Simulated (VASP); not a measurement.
# V2O: relaxation of cell and atoms with PBE

The system is V2O.

```
CELL_PARAMETERS angstrom
4.03049 0.00000 0.00000
0.00000 4.91918 0.00000
0.00000 0.00000 3.07088
ATOMIC_POSITIONS crystal
V 0.20040 0.37870 0.00000
V 0.79960 0.62130 0.00000
V 0.70040 0.12130 0.50000
V 0.29960 0.87870 0.50000
O 0.00000 0.00000 0.00000
O 0.50000 0.50000 0.50000
```

| Item | Value |
| --- | --- |
| Program | VASP 6.6.1 |
| Task | relaxation of cell and atoms |
| Functional | PBE |
| Potentials or basis | VASP PAW PBE potentials, release 64 (V_sv, O) |
| Cutoff | 600 eV |
| k mesh | 4 × 4 × 6 |
| Occupations | gaussian, width 0.1 eV |
| Spin | no spin polarisation |
| Dipole correction | no |
| Further INCAR settings | ALGO = Normal; EDIFF = 1e-06; IBRION = 2; EDIFFG = -0.04; NSW = 90; ISIF = 3 |

- Relaxed volume: 10.61 Å³/atom
- Relaxed cell: a = 4.762 Å, b = 5.115 Å, c = 2.614 Å, α = 90.00°, β = 90.00°, γ = 90.00°
- Space group after relaxing (to 0.1 Å): Pnnm (No. 58)
- Energy gained by relaxing: 401.5 meV/atom
- Ionic steps: 14
- Pressure after relaxing: 0.0 GPa
- Largest force after relaxing: 0.035 eV/Å
- Band gap on the k mesh: zero (bands 32 and 33 overlap by 0.73 eV)

Forces in eV/Å, atoms in the order of the input:
```
V   -0.022  0.027  0.000
V    0.022 -0.027  0.000
V   -0.022 -0.027  0.000
V    0.022  0.027  0.000
O    0.000  0.000  0.000
O    0.000  0.000  0.000
```

Stress tensor (GPa, compression positive):
```
-0.05  0.00  0.00
 0.00  0.17  0.00
 0.00  0.00 -0.12
```

The path:
```tsv
step	energy change (eV)	largest force (eV/Å)	pressure (GPa)	volume (Å³)
1	0.0000	2.7040	18.01	60.89
2	-1.2677	0.6175	-18.83	71.20
3	-1.3569	0.7784	-13.31	68.86
4	-1.9442	1.0900	2.90	63.31
5	-1.9492	1.2094	5.48	62.69
6	-2.2666	0.5621	3.02	63.01
7	-2.3016	0.2626	2.79	63.10
8	-2.3704	0.1038	-4.33	64.93
9	-2.3704	0.1071	-4.18	64.89
10	-2.4002	0.0551	0.54	63.49
11	-2.4059	0.0583	-0.81	63.87
12	-2.4079	0.0529	0.66	63.49
13	-2.4082	0.0506	0.24	63.59
14	-2.4088	0.0352	0.00	63.67
```

Final structure:
```
V O
1.0
     4.76247    0.00000    0.00000
     0.00000    5.11495    0.00000
     0.00000    0.00000    2.61377
V O
4 2
Direct
  0.22352 0.32578 0.00000
  0.77648 0.67422 0.00000
  0.72352 0.17422 0.50000
  0.27648 0.82578 0.50000
  0.00000 0.00000 0.00000
  0.50000 0.50000 0.50000
```

Levels at points of the mesh, in eV from the Fermi level:
```tsv
k point	band 29	band 30	band 31	band 32	band 33	band 34	band 35	band 36
(0.00, 0.00, 0.00)	-1.17	-1.16	-1.11	-1.03	-0.09	0.03	0.20	0.28
(0.50, 0.00, 0.00)	-1.59	-1.59	-1.16	-1.16	0.50	0.50	0.90	0.90
(0.00, 0.50, 0.00)	-1.57	-1.57	-0.84	-0.84	0.46	0.46	0.58	0.58
(0.50, 0.50, 0.00)	-1.75	-1.75	-1.46	-1.46	0.67	0.67	1.14	1.14
(0.00, 0.00, 0.50)	-1.46	-1.46	0.25	0.25	0.66	0.66	0.81	0.81
(0.50, 0.00, 0.50)	-1.90	-1.90	-0.66	-0.66	-0.15	-0.15	1.51	1.51
(0.00, 0.50, 0.50)	-1.72	-1.72	0.32	0.32	1.12	1.12	1.31	1.31
(0.50, 0.50, 0.50)	-1.18	-1.18	-0.50	-0.50	1.06	1.06	1.23	1.23
```

Run time: 5.6 min on 1 thread of Intel(R) Xeon(R) 6975P-C (Granite Rapids), on a shared host, peak memory 0.25 GiB.

Caveat: the k points lie up to 0.40 Å⁻¹ apart in the final cell, too coarse for converged energies and pressures of a metal; a cell axis changed by over 15 % at a fixed basis, so the end point is rough; the run has no spin polarisation. With open d or f shells a metallic result of PBE can be an artefact of self-interaction; +U or a hybrid may open a gap.
